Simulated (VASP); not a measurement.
# SiC (F-43m) in VASP: notebook

Runs on SiC. Level: PBE+D3(BJ). Tasks: single point, relaxation of cell and atoms.

Everything below comes from runs of VASP 6.6.1. Logs are shortened: lines on timing, memory, paths and dates and some standing lists are left out, and cuts for length are marked.

## Step 1: The cell of the first run

Symmetry: F-43m, No. 216, cubic system. Conventional cell: a = 4.038 Å, b = 4.038 Å, c = 4.038 Å, α = 90.00°, β = 90.00°, γ = 90.00°. Within 2.3 Å of Si (site symmetry -43m) lie 4 C at 1.75 Å. C (site symmetry -43m) has 4 Si at 1.75 Å within 2.3 Å.

## Step 2: Single point, PBE+D3(BJ)

INCAR reads:

```
  PREC = Accurate
  ENCUT = 600
  EDIFF = 1E-6
  ISMEAR = 0
  SIGMA = 0.02
  LREAL = F
  LASPH = T
  NELM = 120
  ALGO = Normal
  ISIF = 2
  LWAVE = F
  LCHARG = T
  GGA = PE
  IVDW = 12
  LELF = T
  LVHAR = T
  NBANDS = 11
  GGA_COMPAT = F
```

KPOINTS reads:

```
regular mesh
0
Gamma
  16 16 16
```

POSCAR reads:

```
SiC
1.0
    0.0000000000      2.0192434237      2.0192434237
    2.0192434237      0.0000000000      2.0192434237
    2.0192434237      2.0192434237      0.0000000000
Si C
1 1
Direct
    0.0000000000      0.0000000000      0.0000000000
    0.2500000000      0.2500000000      0.2500000000
```

Potentials or basis: VASP PAW PBE potentials, release 64 (Si, C).

On the command line:

```
$ cat potpaw_PBE.64/Si/POTCAR potpaw_PBE.64/C/POTCAR > POTCAR
$ mpirun -np 1 vasp_std > vasp.out
```

OUTCAR:

```text
PREC = Accurate
   ENCUT = 600
   EDIFF = 1E-6
   ISMEAR = 0
   LREAL = F
   LASPH = T
   NELM = 120
   ISIF = 2
   GGA = PE
   IVDW = 12
 IVDW          = 12

 ion  position               nearest neighbor table
   1  0.000  0.000  0.000-   2 1.75   2 1.75   2 1.75   2 1.75
   2  0.250  0.250  0.250-   1 1.75   1 1.75   1 1.75   1 1.75

  LATTYP: Found a face centered cubic cell.
 ALAT       =     4.0384868474

  Lattice vectors:

 A1 = (   0.0000000000,   2.0192434237,   2.0192434237)
 A2 = (   2.0192434237,   0.0000000000,   2.0192434237)
 A3 = (   2.0192434237,   2.0192434237,   0.0000000000)

Analysis of symmetry for initial positions (statically):
=====================================================================
 Subroutine PRICEL returns:
 Original cell was already a primitive cell.

 Routine SETGRP: Setting up the symmetry group for a
 face centered cubic supercell.

 Subroutine GETGRP returns: Found 24 space group operations
 (whereof 24 operations were pure point group operations)
 out of a pool of 48 trial point group operations.

The static configuration has the point symmetry T_d .

Analysis of symmetry for dynamics (positions and initial velocities):
=====================================================================
 Subroutine PRICEL returns:
 Original cell was already a primitive cell.

 Routine SETGRP: Setting up the symmetry group for a
 face centered cubic supercell.

 Subroutine GETGRP returns: Found 24 space group operations
 (whereof 24 operations were pure point group operations)
 out of a pool of 48 trial point group operations.

The dynamic configuration has the point symmetry T_d .

 Subroutine INISYM returns: Found 24 space group operations
 (whereof 24 operations are pure point group operations),
 and found     1 'primitive' translations

----------------------------------------------------------------------------------------

                                     Primitive cell

  volume of cell :      16.4663

  direct lattice vectors                    reciprocal lattice vectors
     0.000000000  2.019243424  2.019243424    -0.247617496  0.247617496  0.247617496
     2.019243424  0.000000000  2.019243424     0.247617496 -0.247617496  0.247617496
     2.019243424  2.019243424  0.000000000     0.247617496  0.247617496 -0.247617496

  length of vectors
     2.855641436  2.855641436  2.855641436     0.428886084  0.428886084  0.428886084

  position of ions in fractional coordinates (direct lattice)
     0.000000000  0.000000000  0.000000000
     0.250000000  0.250000000  0.250000000

  ion indices of the primitive-cell ions
   primitive index   ion index
                 1           1
                 2           2

----------------------------------------------------------------------------------------

 KPOINTS: regular mesh

Automatic generation of k-mesh.
 Grid dimensions read from file:
 generate k-points for:   16   16   16

 Generating k-lattice:

  Cartesian coordinates                     Fractional coordinates (reciprocal lattice)
    -0.015476093  0.015476093  0.015476093     0.062500000  0.000000000  0.000000000
     0.015476093 -0.015476093  0.015476093     0.000000000  0.062500000  0.000000000
     0.015476093  0.015476093 -0.015476093     0.000000000  0.000000000  0.062500000

  Length of vectors
     0.026805380  0.026805380  0.026805380

  Shift w.r.t. Gamma in fractional coordinates (k-lattice)
     0.000000000  0.000000000  0.000000000

 Subroutine IBZKPT returns following result:
 ===========================================

 Found    145 irreducible k-points:

 Following reciprocal coordinates:
            Coordinates               Weight
  0.000000  0.000000  0.000000      1.000000
  0.062500  0.000000  0.000000      8.000000
  0.125000  0.000000  0.000000      8.000000
  0.187500  0.000000  0.000000      8.000000
  0.250000  0.000000  0.000000      8.000000
  0.312500  0.000000  0.000000      8.000000
[... 16 lines left out ...]
 -0.125000  0.062500  0.000000     24.000000
 -0.062500  0.062500  0.000000     12.000000
 [... further k-points ...]
   k-points           NKPTS =    145   k-points in BZ     NKDIM =    145   number of bands    NBANDS=     11
   number of dos      NEDOS =    301   number of ions     NIONS =      2
   total plane-waves  NPLWV =  13824
   dimension x,y,z NGX =    24 NGY =   24 NGZ =   24
   dimension x,y,z NGXF=    48 NGYF=   48 NGZF=   48
   ions per type =               1   1
   NGX,Y,Z   is equivalent  to a cutoff of  13.97, 13.97, 13.97 a.u.
   NGXF,Y,Z  is equivalent  to a cutoff of  27.94, 27.94, 27.94 a.u.
 SYSTEM =  unknown system
   PREC   = accura    normal or accurate (medium, high low for compatibility)
   ISTART =      0    job   : 0-new  1-cont  2-samecut
   ICHARG =      2    charge: 1-file 2-atom 10-const
   ISPIN  =      1    spin polarized calculation?
   LNONCOLLINEAR =      F non collinear calculations
   LSORBIT =      F    spin-orbit coupling
   LASPH  =      T    aspherical Exc in radial PAW
   ENCUT  =  600.0 eV  44.10 Ry    6.64 a.u.   5.70  5.70  5.70*2*pi/ulx,y,z
   NELM   =    120;   NELMIN=  2; NELMDL= -5     # of ELM steps
   EDIFF  = 0.1E-05   stopping-criterion for ELM
   LREAL  =      F    real-space projection
   EDIFFG = 0.1E-04   stopping-criterion for IOM
   NSW    =      0    number of steps for IOM
   IBRION =     -1    ionic relax: 0-MD 1-quasi-New 2-CG
   NFREE  =      0    steps in history (QN), initial steepest desc. (CG)
   ISIF   =      2    stress and relaxation
   ISYM   =      2    0-nonsym 1-usesym 2-fastsym
   POTIM  = 0.5000    time-step for ionic-motion
   TEBEG  =    0.0;   TEEND  =   0.0 temperature during run
   PSTRESS=    0.0 pullay stress
   NELECT =       8.0000    total number of electrons
   NUPDOWN=      -1.0000    fix difference up-down
   EMIN   =  10.00;   EMAX   =-10.00  energy-range for DOS
   EFERMI =   0.00;   METHOD = LEGACY
   ISMEAR =     0;   SIGMA  =   0.02  broadening in eV -4-tet -1-fermi 0-gaus
   EFERMI_NEDOS =   21; number of points for ismear=-14 and -15
   IALGO  =     38    algorithm
   IMIX   =      4    mixing-type and parameters
     AMIX     =   0.40;   BMIX     =  1.00
     AMIX_MAG =   1.60;   BMIX_MAG =  1.00
  volume/ion in A,a.u.               =       8.23        55.56
  Fermi-wavevector in a.u.,A,eV,Ry     =   1.286983  2.432045 22.535674  1.656325
  Thomas-Fermi vector in A             =   2.419025
   LORBIT       =      0    0 simple, 1 ext, 2 COOP (PROOUT), +10 PAW based schemes
   GGA     = PE    functional components
   LHFCALC =     F    Hartree Fock is set to
   AEXX    =    0.0000 exact exchange contribution
   IVDW    =    12    specifies the selected vdW correction
   LEPSILON=     F    determine dielectric tensor
   LRPA    =     F    only Hartree local field effects (RPA)
 non-spin polarized calculation
 Gauss-broadening in eV      SIGMA  =   0.02
  energy-cutoff  :      600.00
  volume of cell :       16.47
 maximum number of plane-waves:       568
   NGX = 11   NGY = 11   NGZ = 11

 number of electron       8.0000000 magnetization

 Free energy of the ion-electron system (eV)
  ---------------------------------------------------
  ext. energy  EPLUGINS =         0.00000000
  ---------------------------------------------------
  free energy    TOTEN  =       -14.10498319 eV

  energy without entropy =      -14.10498319  energy(sigma->0) =      -14.10498319

 E-fermi :  11.0337     XC(G=0): -12.3829

 val. band max:       10.8788252205   @ k =   0.0000   0.0000   0.0000
 cond. band min:      11.9896835625   @ k =   0.5000   0.5000   0.0000
 fundamental gap:      1.1108583420
 Fermi energy:        11.0337401378

 k-point     1 :       0.0000    0.0000    0.0000
  band No.  band energies     occupation
      1      -6.4262      2.00000
      2      10.8788      2.00000
      3      10.8788      2.00000
      4      10.8788      2.00000
      5      19.8579      0.00000
      6      19.9786      0.00000
      7      19.9786      0.00000
      8      19.9786      0.00000
      9      26.8294      0.00000
     10      26.8294      0.00000
     11      30.1294      0.00000

 k-point     2 :       0.0625    0.0000    0.0000
  band No.  band energies     occupation
      1      -6.3351      2.00000
      2      10.4414      2.00000
      3      10.8235      2.00000
      4      10.8235      2.00000
      5      19.7183      0.00000
      6      20.0980      0.00000
      7      20.0980      0.00000
      8      20.3415      0.00000
      9      26.2366      0.00000
     10      26.2366      0.00000
     11      29.6088      0.00000

 k-point     3 :       0.1250    0.0000    0.0000
  band No.  band energies     occupation
      1      -6.0627      2.00000
      2       9.3113      2.00000
      3      10.6746      2.00000
      4      10.6746      2.00000
      5      19.4961      0.00000
      6      20.3701      0.00000
      7      20.3701      0.00000
      8      21.0724      0.00000
      9      25.3517      0.00000
     10      25.3517      0.00000
     11      28.9101      0.00000

 k-point     4 :       0.1875    0.0000    0.0000
  band No.  band energies     occupation
      1      -5.6129      2.00000
      2       7.8062      2.00000
      3      10.4722      2.00000
      4      10.4722      2.00000
      5      19.2299      0.00000
      6      20.5305      0.00000
      7      20.5305      0.00000
      8      21.8393      0.00000
      9      24.9643      0.00000
     10      24.9643      0.00000
     11      28.4183      0.00000

 k-point     5 :       0.2500    0.0000    0.0000
  band No.  band energies     occupation
      1      -4.9929      2.00000
      2       6.1549      2.00000
      3      10.2595      2.00000
      4      10.2595      2.00000
      5      18.9746      0.00000
      6      20.3337      0.00000
      7      20.3337      0.00000
      8      22.3526      0.00000
      9      25.3996      0.00000
     10      25.3996      0.00000
     11      28.3370      0.00000
[... 211 lines left out ...]
 k-point    21 :      -0.2500    0.0625    0.0000
  band No.  band energies     occupation
      1      -4.6726      2.00000
      2       5.6405      2.00000
      3       9.5528      2.00000
      4      10.4120      2.00000
      5      19.0270      0.00000
      6      20.0959      0.00000
      7      20.2524      0.00000
      8      22.4472      0.00000
      9      24.6592      0.00000
     10      26.8777      0.00000
     11      29.0519      0.00000

 k-point    22 :      -0.1875    0.0625    0.0000
  band No.  band energies     occupation
      1      -5.3452      2.00000
      2       7.2787      2.00000
      3       9.7749      2.00000
      4      10.6348      2.00000
      5      19.2694      0.00000
      6      20.3698      0.00000
      7      20.6545      0.00000
      8      21.9104      0.00000
      9      23.9921      0.00000
     10      26.1221      0.00000
     11      29.0441      0.00000

 k-point    23 :      -0.1250    0.0625    0.0000
  band No.  band energies     occupation
      1      -5.8520      2.00000
      2       8.7977      2.00000
      3      10.0615      2.00000
      4      10.8030      2.00000
      5      19.4960      0.00000
      6      20.3196      0.00000
      7      20.5747      0.00000
      8      21.4340      0.00000
      9      24.1938      0.00000
     10      25.8433      0.00000
     11      29.5208      0.00000

 k-point    24 :      -0.0625    0.0625    0.0000
  band No.  band energies     occupation
      1      -6.1835      2.00000
      2       9.9476      2.00000
      3      10.4271      2.00000
      4      10.8745      2.00000
      5      19.6368      0.00000
      6      20.1303      0.00000
      7      20.2849      0.00000
      8      20.8550      0.00000
      9      25.0814      0.00000
     10      26.1650      0.00000
     11      30.0372      0.00000

 [... further k-points ...]

------------------------ aborting loop because EDIFF is reached ----------------------------------------

 Edisp (eV)   -0.75737

 E8    (eV) :    -0.2840

  FORCE on cell =-STRESS in cart. coord.  units (eV):
  Direction    XX          YY          ZZ          XY          YZ          ZX
  --------------------------------------------------------------------------------------
  -------------------------------------------------------------------------------------
  Total       7.66273     7.66273     7.66273    -0.00000    -0.00000     0.00000
  in kB     745.58622   745.58622   745.58622    -0.00000    -0.00000     0.00000
  external pressure =      745.59 kB  Pullay stress =        0.00 kB

 VOLUME and BASIS-vectors are now :
 -----------------------------------------------------------------------------
  energy-cutoff  :      600.00
  volume of cell :       16.47
      direct lattice vectors                 reciprocal lattice vectors
     0.000000000  2.019243424  2.019243424    -0.247617496  0.247617496  0.247617496
     2.019243424  0.000000000  2.019243424     0.247617496 -0.247617496  0.247617496
     2.019243424  2.019243424  0.000000000     0.247617496  0.247617496 -0.247617496

 POSITION                                       TOTAL-FORCE (eV/Angst)
 -----------------------------------------------------------------------------------
      0.00000      0.00000      0.00000         0.000000      0.000000      0.000000
      1.00962      1.00962      1.00962        -0.000000     -0.000000     -0.000000
 -----------------------------------------------------------------------------------
    total drift:                                0.000000      0.000000      0.000000

  FREE ENERGIE OF THE ION-ELECTRON SYSTEM (eV)
  ---------------------------------------------------
  free  energy   TOTEN  =       -14.8623491987 eV

  energy  without entropy=      -14.8623491987  energy(sigma->0) =      -14.86234920
```

Wall time 28 s (1 thread of Intel Xeon 8481C, shared host); peak memory 0.16 GiB.

Results:

```yaml
Free_energy: -14.8623 eV
Pressure: 74.6 GPa
Band_gap_on_the_k_mesh: 1.11 eV (least direct gap 4.72 eV)
Dispersion_energy_per_atom: -0.379 eV
```

Levels at points of the mesh, in eV from the valence-band top:
| k point | band 1 | band 2 | band 3 | band 4 | band 5 | band 6 | band 7 | band 8 | band 9 |
| --- | --- | --- | --- | --- | --- | --- | --- | --- | --- |
| (0.00, 0.00, 0.00) | -17.30 | 0.00 | 0.00 | 0.00 | 8.98 | 9.10 | 9.10 | 9.10 | 15.95 |
| (0.50, 0.00, 0.00) | -12.81 | -9.89 | -1.08 | -1.08 | 7.64 | 8.22 | 8.22 | 11.35 | 19.37 |
| (0.50, 0.50, 0.00) | -11.11 | -8.61 | -3.61 | -3.61 | 1.11 | 5.21 | 16.85 | 16.85 | 18.21 |

Caveat: the cell stands under pressure. A k mesh can miss the band edges.

[end of part 1 of 2]
